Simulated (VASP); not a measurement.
A run of VASP 6.6.1 is set up as follows.

The input INCAR:

```
PREC = Accurate ; ENCUT = 520
EDIFF = 1E-6 ; ISMEAR = -1
SIGMA = 0.01 ; LREAL = F
LASPH = T ; NELM = 120
ALGO = Normal ; ISIF = 2
LWAVE = F ; LCHARG = T
GGA = PE ; LELF = T
LVHAR = T ; NELECT = 164.0
NBANDS = 96 ; GGA_COMPAT = F
```

KPOINTS

```
Automatic mesh
0
Gamma
  1 1 1
```

File POSCAR:

```
Hf6MgO16
1.0
    0.0000000000      5.0690718900      5.1011025500
    5.2936327600      0.0000000000      5.1011025500
    5.2936327600      5.0690718900      0.0000000000
Hf Mg O
6 1 16
Direct
    0.2450946801      0.0075972805      0.0368116680
    0.7740348689      0.9827920734      0.4795863572
    0.2203151075      0.0414175145      0.5055416325
    0.7115195040      0.5240179258      0.0128859299
    0.2376910609      0.5027829271      0.4801979064
    0.7665779630      0.9903594761      0.9576981558
    0.7124265603      0.4995881897      0.5327841087
   -0.0177726124      0.2736392990      0.1020767111
    0.5373101426      0.8399129760      0.5396368435
    0.4087534018      0.4669048867      0.6381994190
    0.9109156848      0.9179005752      0.1876668042
    0.0955519638      0.3804072017      0.3893452350
    0.5988972218      0.9046304583      0.8404463631
    0.3614041559      0.6627068978      0.1332362078
    0.8341867789      0.1528795681      0.5924869729
    0.1284049805      0.8634289191      0.4093550866
    0.6948038446      0.3184260805      0.8996894852
    0.4067547662      0.0660472328      0.1567517090
    0.9035992744      0.6089338762      0.6775318503
    0.2161537507      0.1596526247      0.7279682585
    0.7291520395      0.6500848909      0.1946961961
    0.0837494026      0.8281532887      0.8168679048
    0.5565354313      0.2727676858      0.3432873214
```

Potentials or basis: VASP PAW PBE potentials, release 64 (Hf_pv, Mg, O).

Run with:

```sh
$ cat potpaw_PBE.64/Hf_pv/POTCAR potpaw_PBE.64/Mg/POTCAR potpaw_PBE.64/O/POTCAR > POTCAR
$ mpirun -np 1 vasp_gam > vasp.out
```

Problem. Estimate the largest force.

Solution. 0.144 eV/Å.

Forces on the atoms (eV/Å):
```
Hf   0.028  0.026 -0.021
Hf  -0.011  0.019  0.010
Hf   0.035  0.010 -0.037
Hf   0.023  0.009 -0.019
Hf  -0.042 -0.001 -0.017
Hf  -0.023 -0.003  0.001
Mg  -0.008  0.006 -0.007
O   -0.065 -0.044 -0.031
O    0.055 -0.058  0.049
O   -0.049 -0.123 -0.034
O    0.059 -0.034  0.008
O    0.011  0.122  0.008
O    0.013  0.038  0.015
O    0.067  0.081  0.060
O   -0.068  0.063 -0.067
O   -0.006 -0.055 -0.004
O    0.001  0.063  0.000
O   -0.051 -0.008 -0.048
O    0.022  0.020  0.031
O   -0.011  0.023  0.007
O   -0.079 -0.100  0.022
O    0.077 -0.109  0.053
O    0.023  0.055  0.020
```

Caveat: the k points lie up to 1.06 Å⁻¹ apart, too coarse for converged energies, forces and pressures; the cell carries a net charge on a neutralising background, which shifts energy and pressure.

The PBE single point behind this (23 atoms in its input) took 79 s of wall time on one MPI rank of Intel Xeon Platinum 8259CL (Skylake/Cascade Lake). The host was shared, so the time is rough.
